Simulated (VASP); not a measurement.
Set up this calculation in VASP 6.6.1, as the native input.

```
Task                   : single point
Functional             : PBE
Potentials or basis    : VASP PAW PBE potentials, release 64 (Ca_sv, Ni, W_sv)
Cutoff                 : 520 eV
k mesh                 : 4 × 4 × 4
Occupations            : gaussian, width 0.1 eV
Spin                   : no spin polarisation
Dipole correction      : no
Further INCAR settings : ALGO = Normal; EDIFF = 1e-07; NBANDS = 47
```

The structure of CaNiW4 lies in POSCAR:

```
CaNiW4
1.0
    0.0000000000      3.7943292841      3.7943292841
    3.7943292841      0.0000000000      3.7943292841
    3.7943292841      3.7943292841      0.0000000000
Ca Ni W
1 1 4
Direct
    0.0000000000      0.0000000000      0.0000000000
    0.2500000000      0.2500000000      0.2500000000
    0.6254639150      0.1236082549      0.6254639150
    0.6254639150      0.6254639150      0.1236082549
    0.6254639150      0.6254639150      0.6254639150
    0.1236082549      0.6254639150      0.6254639150
```

One way to write it, as run:

INCAR

```
SYSTEM = CaNiW4
ALGO     = Normal         ! electronic algorithm
EDIFF    = 1E-7           ! SCF threshold, eV
ENCUT    = 520            ! plane-wave cutoff, eV
GGA      = PE             ! functional
ISIF     = 2              ! what is computed and relaxed
ISMEAR   = 0              ! smearing method
LASPH    = .True.         ! aspherical terms in the spheres
LCHARG   = .False.        ! write CHGCAR
LREAL    = .False.        ! projectors in reciprocal space
LWAVE    = .False.        ! write WAVECAR
NBANDS   = 47             ! bands
NELM     = 60             ! most SCF steps
PREC     = Accurate       ! precision mode
SIGMA    = 0.1            ! smearing width, eV
```

KPOINTS

```
k-points
0
Gamma
  4 4 4
  0 0 0
```

Potentials or basis: VASP PAW PBE potentials, release 64 (Ca_sv, Ni, W_sv).

Launch:

```sh
$ cat potpaw_PBE.64/Ca_sv/POTCAR potpaw_PBE.64/Ni/POTCAR potpaw_PBE.64/W_sv/POTCAR > POTCAR
$ mpirun -np 1 vasp_std > vasp.out
```

Results of the run:

* Pressure: 0.2 GPa
* Band gap on the k mesh: zero (bands 38 and 39 overlap by 1.77 eV)

Caveat: spin-orbit coupling is left out, which moves the levels of the heavy elements.

It took 2.4 min on 1 thread of Oxide Virtual Turin-like Processor, on a shared host, peak memory 0.22 GiB.
